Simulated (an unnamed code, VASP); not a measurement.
# One calculation of Ni, two programs

The input INCAR:

```
SYSTEM = Ni
  ALGO = Normal
  EDIFF = 1E-6
  ENCUT = 520
  GGA = PS
  ISIF = 2
  ISMEAR = 0
  ISPIN = 2
  LASPH = .True.
  LCHARG = .False.
  LMAXMIX = 4
  LORBIT = 11
  LREAL = .False.
  LWAVE = .False.
  MAGMOM = 0.5
  NBANDS = 15
  NELM = 150
  PREC = Accurate
  SIGMA = 0.15
```

Contents of KPOINTS:

```
k-points
0
Gamma
  24 24 24
  0 0 0
```

The input POSCAR:

```
Ni
1.0
   -1.2730182324      1.2730182324      1.4944127076
    1.2730182324     -1.2730182324      1.4944127076
    1.2730182324      1.2730182324     -1.4944127076
Ni
1
Direct
    0.0000000000      0.0000000000      0.0000000000
```

Input for the unnamed code:

```yaml
crystal:
  lattice:
    - [-1.2730182324, 1.2730182324, 1.4944127076]
    - [1.2730182324, -1.2730182324, 1.4944127076]
    - [1.2730182324, 1.2730182324, -1.4944127076]
  atoms:
    - { symbol: Ni, position: [0.0, 0.0, 0.0], spin: 0.5 }
basis:
  ecutwfc: 420
kpoints:
  mp_grid: { grid: [24, 24, 24] }
hamiltonian:
  xc: pbesol
scf:
  occupations: { method: gaussian, width: 0.15 }
output:
  forces: true
  stress: true
  eigenvalues: true
  populations: true
magnetization:
  spin_polarized: true
```

Change from the starting cell: strain -0.080 along x and y, +0.080 along z, atoms carried along.

Alike in both runs: task single point; functional PBEsol; k mesh 24 × 24 × 24; occupations gaussian, width 0.15 eV; collinear spin.

```csv
,VASP,unnamed code
version,VASP 6.6.1,unnamed code
potentials or method,"VASP PAW PBE potentials, release 64 (Ni)","scalar-relativistic, plane waves, PAW"
plane-wave cutoff (eV),520,420
valence electrons in the cell,10,18
```

```tsv
	VASP	unnamed code	unnamed code less VASP
gap on the k mesh at the Fermi level (eV)	none	none	-
pressure (GPa)	19.9	20.3	+0.46
traceless stress, the component that is largest in VASP (GPa)	7.86	8.23	+0.373
net moment per atom (μB)	0.54	0.55	+0.009
size of the moment on the site where the two differ most (μB)	0.54	0.58	+0.037
```

VASP's potentials were made for PBE, not for PBEsol. Site moments also hang on the region over which each program counts them. A gap of «none» marks a metal or a gap that the smearing closes. VASP's potentials hold 10 valence electrons a cell and the unnamed code's 18, so a difference there can come from the potentials and not from the codes.

Cost of the runs:

|  | unnamed code | VASP |
| --- | --- | --- |
| wall time | 37 s | not given |
| run on | 1 thread | 1 core |
| processor | Intel Xeon at 2.7 GHz | Intel Xeon 6975P-C (Granite Rapids) |
| launch command | `dft run input.yaml --threads 1 --pin off --max-ram 2560MiB --backend cpu --events-out ev --progress --plain --runs-dir out` | `mpirun -np 1 vasp_std > vasp.out` |

Each time is that of a single run on a shared host, so it is rough. A time includes anything else that the run computed. The unnamed code was a development build. These times show the scale of the cost.
